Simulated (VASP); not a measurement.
Write the native input for VASP 6.6.1 that does the following.

```yaml
Task: single point
Functional: PBE
Dispersion: D3(BJ)
Potentials_or_basis: VASP PAW PBE potentials, release 64 (N, S, O)
Cutoff: 520 eV
k_mesh: 1 × 1 × 1
Occupations: fermi-dirac, width 0.02 eV
Spin: no spin polarisation
Dipole_correction: no
Further_INCAR_settings: LREAL = Auto; ALGO = Normal; EDIFF = 1e-06; NBANDS = 88
```

The structure of SN2O2 lies in POSCAR:

```
SN2O2
1.0
    9.5023080000      0.0000000000      0.0000000000
    0.0000000000      9.5023080000      0.0000000000
    0.0000000000      0.0000000000      9.5023080000
N S O
10 5 10
Direct
    0.0042936937      0.1378928151      0.2571691004
    0.0143965024      0.2310491304      0.3205010825
    0.3097037057      0.7655719011      0.5245567708
    0.1953630634      0.7852829018      0.5087079897
    0.4852610545      0.7493126933      0.9841819482
    0.4518796907      0.6673747052      0.9110418227
    0.6450643359      0.1482902891      0.4147834400
    0.5776807066      0.2400679919      0.4421557373
    0.9614506286      0.1024277470      0.7584788874
    0.9576831229      0.0931036965      0.8748821865
    0.9847291837      0.8041099068      0.1409341815
    0.6188180808      0.2474661945      0.9194397824
    0.6357087141      0.7034080562      0.4002606525
    0.2568428639      0.3826859748      0.6894745992
    0.2692714233      0.4567521912      0.2339431641
    0.9014125831      0.6894430279      0.2106961803
    0.9934218087      0.8100347831     -0.0074402977
    0.5200946970      0.2549801585      0.8064672288
    0.5897409345      0.1533837884      1.0397473961
    0.5833003940      0.5705245505      0.3436533524
    0.7551323321      0.6993143140      0.5024568768
    0.1770306751      0.4330947808      0.8056779469
    0.2016562713      0.2498445641      0.6299206466
    0.2579794298      0.6040427231      0.2010037982
    0.3521565498      0.3708993647      0.1337254065
```

The input as run:

INCAR

```
SYSTEM = SN2O2
PREC     = Accurate       ! precision mode
ENCUT    = 520            ! plane-wave cutoff, eV
EDIFF    = 1E-6           ! SCF threshold, eV
ISMEAR   = -1             ! smearing method
SIGMA    = 0.02           ! smearing width, eV
LREAL    = Auto         
LASPH    = .True.         ! aspherical terms in the spheres
NELM     = 80             ! most SCF steps
ALGO     = Normal         ! electronic algorithm
ISIF     = 2              ! what is computed and relaxed
LWAVE    = .False.        ! write WAVECAR
LCHARG   = .True.         ! write CHGCAR
GGA      = PE             ! functional
IVDW     = 12             ! dispersion correction
LELF     = .True.         ! ELF
LVHAR    = .True.       
NBANDS   = 88             ! bands
```

KPOINTS

```
regular mesh
0
Gamma
  1 1 1
  0 0 0
```

Potentials or basis: VASP PAW PBE potentials, release 64 (N, S, O).

Launch:

```bash
$ cat potpaw_PBE.64/N/POTCAR potpaw_PBE.64/S/POTCAR potpaw_PBE.64/O/POTCAR > POTCAR
$ mpirun -np 1 vasp_gam > vasp.out
```

It gave:

```yaml
Pressure: 0.1 GPa
Largest_force: 6.712 eV/Å
Dispersion_energy_per_atom: -0.043 eV
```

Caveat: the k points lie up to 0.66 Å⁻¹ apart; the standard files for N, O and F lose accuracy on very short bonds.

Run time: 2.7 min on 1 thread of Intel(R) Xeon(R) Platinum 8375C CPU @ 2.90GHz (Ice Lake) (shared host), peak memory 0.71 GiB.
